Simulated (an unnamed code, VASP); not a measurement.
**ZnO in VASP and in the unnamed code**

```
Zn O
1.0
     3.49402    0.00000    0.00000
    -1.74701    3.02591    0.00000
     0.00000    0.00000    5.62833
Zn O
2 2
Direct
  0.33333 0.66667 0.00124
  0.66667 0.33333 0.50124
  0.33333 0.66667 0.38086
  0.66667 0.33333 0.88086
```

Change from the starting cell: strain +0.080 along x and y, +0.080 along z, atoms carried along.

Alike in both runs: task single point; functional r2SCAN; k mesh 12 × 12 × 6; occupations gaussian, width 0.05 eV; no spin polarisation.

|  | VASP | unnamed code |
| --- | --- | --- |
| version | VASP 6.6.1 | unnamed code |
| potentials or method | VASP PAW PBE potentials, release 64 (Zn, O) | scalar-relativistic, plane waves, PAW |
| plane-wave cutoff (eV) | 520 | 500 |
| valence electrons in the cell | 36 | 36 |

|  | VASP | unnamed code | unnamed code less VASP |
| --- | --- | --- | --- |
| gap on the k mesh at the Fermi level (eV) | 0.85 | 0.86 | +0.009 |
| least direct gap on the mesh (eV) | 0.85 | 0.86 | +0.009 |
| pressure (GPa) | -20.5 | -20.9 | -0.41 |
| traceless stress, the component that is largest in VASP (GPa) | 0.26 | 0.20 | -0.058 |
| rms of the force components (eV/Å) | 0.003 | 0.001 | -0.0027 |

VASP's potentials were made for PBE, not for r2SCAN. Atom by atom the forces differ by 0.004 eV/Å (rms over components).

Run times:

|  | VASP | unnamed code |
| --- | --- | --- |
| wall time | not given | 22 s |
| run on | 1 core | 2 threads |
| processor | Intel Xeon Platinum 8259CL (Skylake/Cascade Lake) | Arm Neoverse N1 |
| launch command | `mpirun -np 1 vasp_std > vasp.out` | `dft run input.yaml --threads 2 --pin off --max-ram 5120MiB --backend cpu --events-out ev --progress --plain --runs-dir out` |

Each run was timed once on a host shared with other jobs, which can slow it. A time includes anything else that the run computed. The unnamed code was a development build.
